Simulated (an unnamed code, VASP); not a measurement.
One calculation of Ga3Sb, two programs

```xyz
4
Lattice="-2.2765 2.2765 4.1897 2.2765 -2.2765 4.1897 2.2765 2.2765 -4.1897" Properties=species:S:1:pos:R:3 pbc="T T T"
Ga    0.0000    2.2765    2.0949
Ga    2.2765    0.0000    2.0949
Ga    0.0000    0.0000    4.1897
Sb    0.0000    0.0000    0.0000
```

Alike in both runs: task single point; functional PBE; dispersion D3(BJ); k mesh 14 × 14 × 14; occupations gaussian, width 0.15 eV; no spin polarisation.

|  | VASP | unnamed code |
| --- | --- | --- |
| version | VASP 6.6.1 | unnamed code |
| potentials or method | VASP PAW PBE potentials, release 64 (Ga_d, Sb) | scalar-relativistic, plane waves, PAW |
| plane-wave cutoff (eV) | 520 | 420 |
| valence electrons in the cell | 44 | 54 |

|  | VASP | unnamed code | unnamed code less VASP |
| --- | --- | --- | --- |
| gap on the k mesh at the Fermi level (eV) | none | none | - |
| pressure (GPa) | -1.9 | -1.9 | +0.02 |

A gap of «none» marks a metal or a gap that the smearing closes. VASP's potentials hold 44 valence electrons a cell and the unnamed code's 54, so a difference there can come from the potentials and not from the codes.

Spin-orbit coupling is off throughout.

How long it took:

- unnamed code: 40 s of wall time on 2 threads of an Arm Neoverse N1, started by `dft run input.yaml --threads 2 --pin off --max-ram 4096MiB --backend cpu --events-out ev --progress --plain --runs-dir out`.

Each run was timed once on a host shared with other jobs, which can slow it. A run may also have computed things that aren't shown. The unnamed code was a development build.
